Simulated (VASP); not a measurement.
# Al2InSb3 (P3m1) in VASP: relaxation of cell and atoms with PBE

Aim: the relaxation of cell and atoms of Al2InSb3 with PBE.

Program: VASP 6.6.1. These are calculated values, not measurements. Logs are shortened: lines on timing, memory, paths and dates and some standing lists are left out, and cuts for length are marked.

## 1. The cell of the first run

It takes space group P3m1 (No. 156, trigonal). Conventional cell: a = 4.487 Å, b = 4.487 Å, c = 11.015 Å, α = 90.00°, β = 90.00°, γ = 120.00°. Al (site symmetry 3m) has 4 Sb at 2.68 to 2.73 Å within 3.5 Å. Al (site symmetry 3m) has 4 Sb at 2.70 to 2.73 Å within 3.6 Å. Within 3.7 Å of In (site symmetry 3m) lie 4 Sb at 2.80 to 2.85 Å. Within 3.6 Å of Sb (site symmetry 3m) lie 3 Al at 2.73 Å and 1 In at 2.85 Å. Within 3.5 Å of Sb (site symmetry 3m) lie 1 Al at 2.68 Å and 3 In at 2.80 Å. Within 3.6 Å of Sb (site symmetry 3m) lie 4 Al at 2.70 to 2.73 Å.

## 2. Relaxation of cell and atoms, PBE

Input file INCAR:

```
PREC = Accurate
ENCUT = 600
EDIFF = 1E-7
ISMEAR = 0
SIGMA = 0.02
LREAL = False
LASPH = True
NELM = 60
ALGO = Normal
ISIF = 3
LWAVE = False
LCHARG = False
GGA = PE
IBRION = 2
NSW = 100
EDIFFG = -0.01
LUSENCCL = False
```

Input file KPOINTS:

```
Automatic mesh
0
Gamma
  12 12 4
```

Input file POSCAR:

```
Al2InSb3
1.0
    4.4867463033      0.0000000000      0.0000000000
   -2.2433731516      3.8856362790      0.0000000000
    0.0000000000      0.0000000000     11.0147934915
Al In Sb
2 1 3
Direct
    0.3333333333      0.6666666667      0.4113084672
    0.6666666667      0.3333333333      0.0883115730
    0.0000000000      0.0000000000      0.7519765287
    0.0000000000      0.0000000000      0.0109207693
    0.3333333333      0.6666666667      0.6543956534
    0.6666666667      0.3333333333      0.3330870085
```

Potentials or basis: VASP PAW PBE potentials, release 64 (Al, In_d, Sb).

Started as:

```sh
$ cat potpaw_PBE.64/Al/POTCAR potpaw_PBE.64/In_d/POTCAR potpaw_PBE.64/Sb/POTCAR > POTCAR
$ mpirun -np 1 vasp_std > vasp.out
```

OUTCAR:

```text
PREC = Accurate
   ENCUT = 600
   EDIFF = 1E-7
   ISMEAR = 0
   LREAL = False
   LASPH = True
   NELM = 60
   ISIF = 3
   GGA = PE
   IBRION = 2
   NSW = 100
   EDIFFG = -0.01

 ion  position               nearest neighbor table
   1  0.333  0.667  0.411-   5 2.68   6 2.73   6 2.73   6 2.73
   2  0.667  0.333  0.088-   6 2.70   4 2.73   4 2.73   4 2.73
   3  0.000  0.000  0.752-   5 2.80   5 2.80   5 2.80   4 2.85
   4  0.000  0.000  0.011-   2 2.73   2 2.73   2 2.73   3 2.85
   5  0.333  0.667  0.654-   1 2.68   3 2.80   3 2.80   3 2.80
   6  0.667  0.333  0.333-   2 2.70   1 2.73   1 2.73   1 2.73

  LATTYP: Found a hexagonal cell.
 ALAT       =     4.4867463033
 C/A-ratio  =     2.4549624041

  Lattice vectors:

 A1 = (   4.4867463033,   0.0000000000,   0.0000000000)
 A2 = (  -2.2433731516,   3.8856362790,   0.0000000000)
 A3 = (   0.0000000000,   0.0000000000,  11.0147934915)

Analysis of symmetry for initial positions (statically):
=====================================================================
 Subroutine PRICEL returns:
 Original cell was already a primitive cell.

 Routine SETGRP: Setting up the symmetry group for a
 hexagonal supercell.

 Subroutine GETGRP returns: Found  6 space group operations
 (whereof  6 operations were pure point group operations)
 out of a pool of 24 trial point group operations.

The static configuration has the point symmetry C_3v.

Analysis of symmetry for dynamics (positions and initial velocities):
=====================================================================
 Subroutine PRICEL returns:
 Original cell was already a primitive cell.

 Routine SETGRP: Setting up the symmetry group for a
 hexagonal supercell.

 Subroutine GETGRP returns: Found  6 space group operations
 (whereof  6 operations were pure point group operations)
 out of a pool of 24 trial point group operations.

The dynamic configuration has the point symmetry C_3v.

 Subroutine INISYM returns: Found  6 space group operations
 (whereof  6 operations are pure point group operations),
 and found     1 'primitive' translations

----------------------------------------------------------------------------------------

                                     Primitive cell

  volume of cell :     192.0304

  direct lattice vectors                    reciprocal lattice vectors
     4.486746303  0.000000000  0.000000000     0.222878659  0.128679054 -0.000000000
    -2.243373152  3.885636279  0.000000000     0.000000000  0.257358108  0.000000000
     0.000000000  0.000000000 11.014793492     0.000000000 -0.000000000  0.090786995

  length of vectors
     4.486746303  4.486746303 11.014793492     0.257358108  0.257358108  0.090786995

  position of ions in fractional coordinates (direct lattice)
     0.333333333  0.666666667  0.411308467
     0.666666667  0.333333333  0.088311573
     0.000000000  0.000000000  0.751976529
     0.000000000  0.000000000  0.010920769
     0.333333333  0.666666667  0.654395653
     0.666666667  0.333333333  0.333087009

  ion indices of the primitive-cell ions
   primitive index   ion index
                 1           1
                 2           2
                 3           3
                 4           4
                 5           5
                 6           6

----------------------------------------------------------------------------------------

 KPOINTS: Automatic mesh

Automatic generation of k-mesh.
 Grid dimensions read from file:
 generate k-points for:   12   12    4

 Generating k-lattice:

  Cartesian coordinates                     Fractional coordinates (reciprocal lattice)
     0.018573222  0.010723254 -0.000000000     0.083333333  0.000000000  0.000000000
     0.000000000  0.021446509  0.000000000     0.000000000  0.083333333  0.000000000
     0.000000000 -0.000000000  0.022696749     0.000000000  0.000000000  0.250000000

  Length of vectors
     0.021446509  0.021446509  0.022696749

  Shift w.r.t. Gamma in fractional coordinates (k-lattice)
     0.000000000  0.000000000  0.000000000

 Subroutine IBZKPT returns following result:
 ===========================================

 Found     69 irreducible k-points:

 Following reciprocal coordinates:
            Coordinates               Weight
  0.000000  0.000000  0.000000      1.000000
  0.083333  0.000000  0.000000      6.000000
  0.166667  0.000000  0.000000      6.000000
  0.250000  0.000000  0.000000      6.000000
  0.333333  0.000000  0.000000      6.000000
  0.416667  0.000000  0.000000      6.000000
[... 16 lines left out ...]
  0.166667  0.000000  0.250000      6.000000
  0.000000  0.166667  0.250000      6.000000
 [... further k-points ...]
   k-points           NKPTS =     69   k-points in BZ     NKDIM =     69   number of bands    NBANDS=     21
   number of dos      NEDOS =    301   number of ions     NIONS =      6
   total plane-waves  NPLWV = 116640
   dimension x,y,z NGX =    36 NGY =   36 NGZ =   90
   dimension x,y,z NGXF=    72 NGYF=   72 NGZF=  180
   ions per type =               2   1   3
   NGX,Y,Z   is equivalent  to a cutoff of  13.34, 13.34, 13.58 a.u.
   NGXF,Y,Z  is equivalent  to a cutoff of  26.68, 26.68, 27.17 a.u.
 SYSTEM =  unknown system
   PREC   = accura    normal or accurate (medium, high low for compatibility)
   ISTART =      0    job   : 0-new  1-cont  2-samecut
   ICHARG =      2    charge: 1-file 2-atom 10-const
   ISPIN  =      1    spin polarized calculation?
   LNONCOLLINEAR =      F non collinear calculations
   LSORBIT =      F    spin-orbit coupling
   LASPH  =      T    aspherical Exc in radial PAW
   ENCUT  =  600.0 eV  44.10 Ry    6.64 a.u.   8.96  8.96 22.00*2*pi/ulx,y,z
   NELM   =     60;   NELMIN=  2; NELMDL= -5     # of ELM steps
   EDIFF  = 0.1E-06   stopping-criterion for ELM
   LREAL  =      F    real-space projection
   EDIFFG = -.1E-01   stopping-criterion for IOM
   NSW    =    100    number of steps for IOM
   IBRION =      2    ionic relax: 0-MD 1-quasi-New 2-CG
   NFREE  =      1    steps in history (QN), initial steepest desc. (CG)
   ISIF   =      3    stress and relaxation
   ISYM   =      2    0-nonsym 1-usesym 2-fastsym
   POTIM  = 0.5000    time-step for ionic-motion
   TEBEG  =    0.0;   TEEND  =   0.0 temperature during run
   PSTRESS=    0.0 pullay stress
   NELECT =      34.0000    total number of electrons
   NUPDOWN=      -1.0000    fix difference up-down
   EMIN   =  10.00;   EMAX   =-10.00  energy-range for DOS
   EFERMI =   0.00;   METHOD = LEGACY
   ISMEAR =     0;   SIGMA  =   0.02  broadening in eV -4-tet -1-fermi 0-gaus
   EFERMI_NEDOS =   21; number of points for ismear=-14 and -15
   IALGO  =     38    algorithm
   IMIX   =      4    mixing-type and parameters
     AMIX     =   0.40;   BMIX     =  1.00
     AMIX_MAG =   1.60;   BMIX_MAG =  1.00
  volume/ion in A,a.u.               =      32.01       215.98
  Fermi-wavevector in a.u.,A,eV,Ry     =   0.919273  1.737174 11.497776  0.845063
  Thomas-Fermi vector in A             =   2.044448
   LORBIT       =      0    0 simple, 1 ext, 2 COOP (PROOUT), +10 PAW based schemes
   GGA     = PE    functional components
   LHFCALC =     F    Hartree Fock is set to
   AEXX    =    0.0000 exact exchange contribution
   IVDW    =     0    specifies the selected vdW correction
   LEPSILON=     F    determine dielectric tensor
   LRPA    =     F    only Hartree local field effects (RPA)
 conjugate gradient relaxation of ions
 non-spin polarized calculation
 Gauss-broadening in eV      SIGMA  =   0.02
  energy-cutoff  :      600.00
  volume of cell :      192.03
 maximum number of plane-waves:      6450
   NGX = 17   NGY = 17   NGZ = 43

--------------------------------------- Ionic step        1  -------------------------------------------

 number of electron      34.0000002 magnetization

 Free energy of the ion-electron system (eV)
  ---------------------------------------------------
  ext. energy  EPLUGINS =         0.00000000
  ---------------------------------------------------
  free energy    TOTEN  =       -23.28721600 eV

  energy without entropy =      -23.28721600  energy(sigma->0) =      -23.28721600

------------------------ aborting loop because EDIFF is reached ----------------------------------------

  FORCE on cell =-STRESS in cart. coord.  units (eV):
  Direction    XX          YY          ZZ          XY          YZ          ZX
  --------------------------------------------------------------------------------------
  -------------------------------------------------------------------------------------
  Total        0.3078814      0.3078814      0.4331915      0.0000000     -0.0000000      0.0000000
  in kB        2.5687628      2.5687628      3.6142688      0.0000000     -0.0000000      0.0000000
  external PRESSURE =       2.9172648 kB  Pullay stress =       0.0000000 kB
[... 185 lines left out ...]
  energy  without entropy=      -23.2885370163  energy(sigma->0) =      -23.28853702

--------------------------------------- Ionic step        6  -------------------------------------------

 number of electron      33.9999999 magnetization

 Free energy of the ion-electron system (eV)
  ---------------------------------------------------
  ext. energy  EPLUGINS =         0.00000000
  ---------------------------------------------------
  free energy    TOTEN  =       -23.28856624 eV

  energy without entropy =      -23.28856624  energy(sigma->0) =      -23.28856624

 E-fermi :   4.6992     XC(G=0):  -8.4619

 val. band max:        4.5704844250   @ k =   0.0000   0.0000   0.0000
 cond. band min:       5.0023435320   @ k =   0.0000   0.0000   0.0000
 fundamental gap:      0.4318591070
 Fermi energy:         4.6991800079

 k-point     1 :       0.0000    0.0000    0.0000
  band No.  band energies     occupation
      1      -9.8771      2.00000
      2      -9.8598      2.00000
      3      -9.8598      2.00000
      4      -9.7867      2.00000
      5      -9.7867      2.00000
      6      -6.0093      2.00000
[... 550 lines left out ...]
      5      -9.7858      2.00000
      6      -5.7415      2.00000
[... 13 lines left out ...]
     20       6.8002      0.00000
     21       7.1124      0.00000

 [... further k-points ...]

------------------------ aborting loop because EDIFF is reached ----------------------------------------

  FORCE on cell =-STRESS in cart. coord.  units (eV):
  Direction    XX          YY          ZZ          XY          YZ          ZX
  --------------------------------------------------------------------------------------
  -------------------------------------------------------------------------------------
  Total       -0.0011842     -0.0011842     -0.0140708     -0.0000000      0.0000000     -0.0000000
  in kB       -0.0098159     -0.0098159     -0.1166323     -0.0000000      0.0000000     -0.0000000
  external PRESSURE =      -0.0454214 kB  Pullay stress =       0.0000000 kB
[... 21 lines left out ...]
  FREE ENERGIE OF THE ION-ELECTRON SYSTEM (eV)
  ---------------------------------------------------
  free  energy   TOTEN  =       -23.2885662431 eV

  energy  without entropy=      -23.2885662431  energy(sigma->0) =      -23.28856624

 reached required accuracy - stopping structural energy minimisation
```

Wall time 16 min (1 × NVIDIA H100 80GB with 1 thread of AMD EPYC 7R13 (Zen 3), shared host); peak memory 1.6 GiB.

Results:

```
Free energy                           : -23.2886 eV
Relaxed volume                        : 32.22 Å³/atom
Relaxed cell                          : a = 4.497 Å, b = 4.497 Å, c = 11.037 Å, α = 90.00°, β = 90.00°, γ = 120.00°
Space group after relaxing (to 0.1 Å) : P3m1 (No. 156)
Energy gained by relaxing             : 0.2 meV/atom
Ionic steps                           : 6
Pressure after relaxing               : 0.0 GPa
Largest force after relaxing          : 0.007 eV/Å
Band gap on the k mesh                : 0.43 eV
```

Forces in eV/Å, atoms in the order of the input:
```
Al   0.000  0.000  0.002
Al   0.000  0.000 -0.005
In   0.000  0.000 -0.006
Sb   0.000  0.000  0.001
Sb   0.000  0.000  0.000
Sb   0.000  0.000  0.007
```

The path:
```tsv
step	energy change (eV)	largest force (eV/Å)	pressure (GPa)	volume (Å³)
1	0.0000	0.0450	0.29	192.03
2	-0.0012	0.0155	-0.09	193.65
3	-0.0013	0.0192	0.00	193.27
4	-0.0013	0.0185	-0.01	193.30
5	-0.0013	0.0130	-0.01	193.29
6	-0.0014	0.0072	0.00	193.29
```

Final structure:
```xyz
6
Lattice="4.4968 0.0000 0.0000 -2.2484 3.8944 0.0000 0.0000 0.0000 11.0374" Properties=species:S:1:pos:R:3 pbc="T T T"
Al    0.0000    2.5963    4.5374
Al    2.2484    1.2981    0.9738
In    4.4968    0.0000    8.2966
Sb    0.0000    0.0000    0.1212
Sb    0.0000    2.5963    7.2264
Sb    2.2484    1.2981    3.6786
```

Caveat: semilocal functionals underestimate gaps, and a narrow one can read as zero; spin-orbit coupling is left out, which moves the levels of the heavy elements. A k mesh can miss the band edges.
